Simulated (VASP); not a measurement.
Write the native input for VASP 6.6.1 that does the following.

```
Task                   : single point
Functional             : PBEsol
Potentials or basis    : VASP PAW PBE potentials, release 64 (W_sv)
Cutoff                 : 500 eV
k mesh                 : 13 × 13 × 13
Occupations            : fermi-dirac, width 0.05 eV
Spin                   : no spin polarisation
Dipole correction      : no
Further INCAR settings : ALGO = Normal; EDIFF = 1e-06; NBANDS = 13
```

The structure of W lies in POSCAR:

```
W
1.0
    2.7309079672     -0.0000000151     -0.0000000262
   -0.9103026415      2.5747247282     -0.0000000262
   -0.9103026415     -1.2873623263      2.2297770442
W
1
Direct
    0.0000000000      0.0000000000      0.0000000000
```

These files were run (other wordings do the same):

INCAR

```
ALGO = Normal
EDIFF = 1E-6
ENCUT = 500
GGA = PS
GGA_COMPAT = False
ISIF = 2
ISMEAR = -1
LASPH = True
LCHARG = False
LREAL = False
LWAVE = False
NBANDS = 13
NELM = 120
PREC = Accurate
SIGMA = 0.05
```

KPOINTS

```
k-points
0
Gamma
  13 13 13
```

Potentials or basis: VASP PAW PBE potentials, release 64 (W_sv).

The run is started by

```sh
$ cat potpaw_PBE.64/W_sv/POTCAR > POTCAR
$ mpirun -np 1 vasp_std > vasp.out
```

Results of the run:

```
Pressure               : 0.6 GPa
Band gap on the k mesh : zero (bands 7 and 8 overlap by 5.84 eV)
```

Caveat: the PAW data sets were made with another functional, which shifts forces and pressure a little; spin-orbit coupling is left out, which moves the levels of the heavy elements.

It took 12 s on 1 thread of Intel Xeon 8481C (shared host), peak memory 0.13 GiB.
